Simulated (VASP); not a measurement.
Here is a VASP 6.6.1 calculation.

The input INCAR:

```
ALGO = Normal
EDIFF = 1E-6
ENCUT = 600
GGA = CA
GGA_COMPAT = False
ISIF = 2
ISMEAR = 0
LASPH = True
LCHARG = False
LREAL = False
LWAVE = False
NBANDS = 16
NELM = 120
PREC = Accurate
SIGMA = 0.01
```

File KPOINTS:

```
k-points
0
Gamma
  10 10 4
```

POSCAR

```
BN
1.0
    2.4889407241      0.0000000000      0.0000000000
   -1.2444703620      2.1554858956      0.0000000000
    0.0000000000      0.0000000000      6.5267913685
B N
2 2
Direct
    0.3333333333      0.6666666667      0.2500000000
    0.6666666667      0.3333333333      0.7500000000
    0.3333333333      0.6666666667      0.7500000000
    0.6666666667      0.3333333333      0.2500000000
```

Potentials or basis: VASP PAW LDA potentials, release 64 (B, N).

Launch:

```bash
$ cat potpaw_LDA.64/B/POTCAR potpaw_LDA.64/N/POTCAR > POTCAR
$ mpirun -np 1 vasp_std > vasp.out
```

**Question.** What does it give for the band gap on the k mesh?

**Answer.** 4.02 eV (least direct gap 4.49 eV).

**Question.** Predict the pressure.

**Answer.** 0.2 GPa.

Stress tensor (GPa, compression positive):
```
 0.55  0.00  0.00
 0.00  0.55  0.00
 0.00  0.00 -0.41
```

Caveat: the cell differs from its parent crystal (z stretched by +0.5 %, x and y held). A k mesh can miss the band edges.

The LDA single point behind this (4 atoms in its input) needed 13 s of wall time on one MPI rank of Intel Xeon 8481C. The host was shared with other jobs.
